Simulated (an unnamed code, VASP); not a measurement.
# One calculation of Sn5Ge, two programs

Contents of INCAR:

```
PREC = Accurate
ENCUT = 520
EDIFF = 1E-6
ISMEAR = -1
SIGMA = 0.02
LREAL = False
LASPH = True
NELM = 150
ALGO = Normal
ISIF = 2
LWAVE = False
LCHARG = False
LNONCOLLINEAR = True
MAGMOM = 0 0 0 0 0 0 0 0 0 0 0 0 0 0 0 0 0 0
LORBIT = 11
LSORBIT = True
GGA_COMPAT = False
LORBMOM = True
GGA = PE
NBANDS = 100
KPAR = 4
```

KPOINTS

```
regular mesh
0
Gamma
  6 6 2
```

File POSCAR:

```
Sn5Ge
1.0
    4.5519137646      0.0000000000      0.0000000000
   -2.2759568823      3.9420729559      0.0000000000
    0.0000000000      0.0000000000     11.1084316649
Ge Sn
1 5
Direct
    0.0000000000      0.0000000000     -0.0008948992
    0.6666666667      0.3333333333      0.6727183720
    0.3333333333      0.6666666667      0.3280768602
    0.6666666667      0.3333333333      0.9288297058
    0.3333333333      0.6666666667      0.5828803769
    0.0000000000      0.0000000000      0.2383895844
```

Input for the unnamed code:

```yaml
crystal:
  lattice:
    - [4.5519137646, 0.0, 0.0]
    - [-2.2759568823, 3.9420729559, 0.0]
    - [0.0, 0.0, 11.1084316649]
  atoms:
    - { symbol: Ge, position: [0.0, 0.0, -0.0008948992] }
    - { symbol: Sn, position: [0.6666666667, 0.3333333333, 0.672718372] }
    - { symbol: Sn, position: [0.3333333333, 0.6666666667, 0.3280768602] }
    - { symbol: Sn, position: [0.6666666667, 0.3333333333, 0.9288297058] }
    - { symbol: Sn, position: [0.3333333333, 0.6666666667, 0.5828803769] }
    - { symbol: Sn, position: [0.0, 0.0, 0.2383895844] }
kpoints:
  mp_grid: { grid: [6, 6, 2] }
  band_path:
    path:
      - [0.0, 0.0, 0.0]
      - [0.5, 0.0, 0.0]
      - [0.3333333333, 0.3333333333, 0.0]
      - [0.0, 0.0, 0.5]
      - [0.5, 0.0, 0.5]
      - [0.3333333333, 0.3333333333, 0.5]
      - [0.0, 0.0, 0.05]
    npoints: 1
hamiltonian:
  xc: pbe
scf:
  occupations: { method: fermi_dirac, width: 0.02 }
  n_extra_bands: 10
magnetization:
  noncollinear: true
  spin_orbit: true
output:
  forces: true
  stress: true
  eigenvalues: true
```

Alike in both runs: task single point; functional PBE; k mesh 6 × 6 × 2; occupations fermi-dirac, width 0.02 eV; non-collinear spin, spin-orbit coupling.

|  | VASP | unnamed code |
| --- | --- | --- |
| version | VASP 6.6.1 | unnamed code |
| potentials or method | VASP PAW PBE potentials, release 64 (Ge_d, Sn_d) | plane waves, PAW |
| plane-wave cutoff (eV) | 520 | 420 |
| valence electrons in the cell | 84 | 84 |

|  | VASP | unnamed code | unnamed code less VASP |
| --- | --- | --- | --- |
| pressure (GPa) | 1.7 | 1.7 | +0.01 |
| traceless stress, the component that is largest in VASP (GPa) | 0.09 | 0.09 | -0.001 |
| rms of the force components (eV/Å) | 0.023 | 0.023 | 0.0000 |

Atom by atom the forces differ by 0.000 eV/Å (rms over components). With one functional, cell and mesh, what is left measures potentials, basis and numerics.

How long it took:

|  | unnamed code | VASP |
| --- | --- | --- |
| wall time | 18 s | not given |
| run on | 2 threads | 4 cores (one MPI rank each) |
| processor | AMD EPYC 7R13 (Zen 3) | virtual AMD Turin |
| GPUs | 1 NVIDIA H100 GPU | none |
| launch command | not recorded | `mpirun -np 4 vasp_ncl > vasp.out` |

Each time is that of a single run on a shared host, so it is rough. A time includes anything else that the run computed. The unnamed code was a development build.
